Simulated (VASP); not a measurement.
The system is SiO2.

```
CELL_PARAMETERS angstrom
4.87570 0.00000 0.00000
0.00000 4.87570 0.00000
0.00000 0.00000 6.71630
ATOMIC_POSITIONS crystal
Si 0.31250 0.31250 0.00000
Si 0.18750 0.81250 0.25000
Si 0.68750 0.68750 0.50000
Si 0.81250 0.18750 0.75000
O 0.23560 0.12690 0.19040
O 0.37310 0.73560 0.44040
O 0.76440 0.87310 0.69040
O 0.62690 0.26440 0.94040
O 0.73560 0.37310 0.55960
O 0.87310 0.76440 0.30960
O 0.26440 0.62690 0.05960
O 0.12690 0.23560 0.80960
```

- Program: VASP 6.6.1
- Task: relaxation of the atoms
- Functional: PBE
- Potentials or basis: VASP PAW PBE potentials, release 64 (Si, O)
- Cutoff: 520 eV
- k mesh: 5 × 5 × 4
- Occupations: fermi-dirac, width 0.02 eV
- Spin: no spin polarisation

At the start: pressure 8.7 GPa; volume 13.31 Å³/atom.

Problem. How do energy, volume and symmetry change on relaxing?

Solution. Over 16 steps the energy falls by 9.1 meV/atom; space group P4_12_12 (No. 92, to 0.1 Å) before and after.

The path:
```csv
step,energy change (eV),largest force (eV/Å),pressure (GPa)
1,0.0000,0.4997,8.70
2,-0.0472,0.6372,6.44
3,-0.0478,0.5562,6.64
4,-0.0801,0.3742,5.30
5,-0.0928,0.1919,3.91
6,-0.0928,0.1842,3.83
7,-0.0957,0.1418,3.81
8,-0.1020,0.1295,3.73
9,-0.1038,0.2432,3.56
10,-0.1048,0.1794,3.63
11,-0.1068,0.1064,3.56
12,-0.1078,0.0670,3.47
13,-0.1078,0.0629,3.48
14,-0.1081,0.0567,3.41
15,-0.1088,0.0388,3.22
16,-0.1094,0.0088,2.84
```

Final structure:
```cif
data_structure
_symmetry_space_group_name_H-M 'P 1'
_symmetry_Int_Tables_number 1
_cell_length_a 4.8757
_cell_length_b 4.8757
_cell_length_c 6.7163
_cell_angle_alpha 90.000
_cell_angle_beta 90.000
_cell_angle_gamma 90.000
_cell_volume 159.66
loop_
_atom_site_label
_atom_site_type_symbol
_atom_site_fract_x
_atom_site_fract_y
_atom_site_fract_z
_atom_site_occupancy
Si1 Si 0.31595 0.31595 0.00000 1
Si2 Si 0.18405 0.81595 0.25000 1
Si3 Si 0.68405 0.68405 0.50000 1
Si4 Si 0.81595 0.18405 0.75000 1
O1 O 0.23232 0.13683 0.19510 1
O2 O 0.36317 0.73232 0.44510 1
O3 O 0.76768 0.86317 0.69510 1
O4 O 0.63683 0.26768 0.94510 1
O5 O 0.73232 0.36317 0.55490 1
O6 O 0.86317 0.76768 0.30490 1
O7 O 0.26768 0.63683 0.05490 1
O8 O 0.13683 0.23232 0.80490 1
```

Cost: a run of the PBE relaxation behind this (12 atoms in its input) took 10 min (wall time) on one MPI rank of Intel Xeon (Emerald Rapids). Launch command: `mpirun -np 1 vasp_std > vasp.out`. The host was shared with other jobs.
